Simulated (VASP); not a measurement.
A run of VASP 6.6.1:

File INCAR:

```
ALGO     = Normal         # electronic algorithm
EDIFF    = 1E-6           # SCF threshold, eV
ENCUT    = 600            # plane-wave cutoff, eV
GGA      = PE             # functional
GGA_COMPAT= False        
ISIF     = 2              # what is computed and relaxed
ISMEAR   = 0              # smearing method
LASPH    = True           # aspherical terms in the spheres
LCHARG   = False          # write CHGCAR
LREAL    = False          # projectors in reciprocal space
LWAVE    = False          # write WAVECAR
NBANDS   = 22             # bands
NELM     = 120            # most SCF steps
PREC     = Accurate       # precision mode
SIGMA    = 0.1            # smearing width, eV
```

File KPOINTS:

```
k-points
0
Gamma
  6 6 6
```

POSCAR

```
NbC4
1.0
   -2.4690353249      2.4690353249      2.4690353249
    2.4690353249     -2.4690353249      2.4690353249
    2.4690353249      2.4690353249     -2.4690353249
Nb C
1 4
Direct
    0.0000000000      0.0000000000      0.0000000000
    0.5000000000      0.5000000000      0.5000000000
    0.0000000000      0.0000000000      0.5000000000
    0.0000000000      0.5000000000      0.0000000000
    0.5000000000      0.0000000000      0.0000000000
```

Potentials or basis: VASP PAW PBE potentials, release 64 (Nb_sv, C).

Run with:

```bash
$ cat potpaw_PBE.64/Nb_sv/POTCAR potpaw_PBE.64/C/POTCAR > POTCAR
$ mpirun -np 1 vasp_std > vasp.out
```

Hardware: 1 thread of Intel Xeon 8481C, on a shared host.

Problem. How long does it take, and how much memory?

Solution. It took 25 s on 1 thread of Intel Xeon 8481C (shared host), peak memory 0.21 GiB. Counts: scf iterations 13, k points 16.
